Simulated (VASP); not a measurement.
**Ti: single point with PBEsol**

Crystal: Ti.

```xyz
1
Lattice="0.0000 2.0279 2.0279 2.0279 0.0000 2.0279 2.0279 2.0279 0.0000" Properties=species:S:1:pos:R:3 pbc="T T T"
Ti    0.0000    0.0000    0.0000
```

This isn't the form of Ti at room conditions, which is hcp.

```
Program             : VASP 6.6.1
Task                : single point
Functional          : PBEsol
Potentials or basis : VASP PAW PBE potentials, release 64 (Ti_sv)
Cutoff              : 500 eV
k mesh              : 24 × 24 × 24
Occupations         : gaussian, width 0.1 eV
Spin                : no spin polarisation
```

| Property | Result |
| --- | --- |
| Pressure | -0.3 GPa |
| Band gap on the k mesh | zero (bands 6 and 7 overlap by 1.29 eV) |

Levels at points of the mesh, in eV from the Fermi level:
| k point | band 3 | band 4 | band 5 | band 6 | band 7 | band 8 | band 9 | band 10 |
| --- | --- | --- | --- | --- | --- | --- | --- | --- |
| (0.00, 0.00, 0.00) | -32.32 | -32.32 | -6.19 | 0.90 | 0.90 | 0.90 | 2.62 | 2.62 |
| (0.50, 0.00, 0.00) | -32.41 | -32.41 | -2.69 | 0.75 | 0.77 | 0.77 | 3.77 | 3.77 |
| (0.50, 0.50, 0.00) | -32.59 | -32.59 | -2.73 | -1.83 | 3.03 | 3.75 | 4.07 | 4.07 |

It took 38 s on 1 thread of Intel Xeon 8481C, on a shared host, peak memory 0.2 GiB.

Caveat: the PAW data sets were made with another functional, which shifts forces and pressure a little.
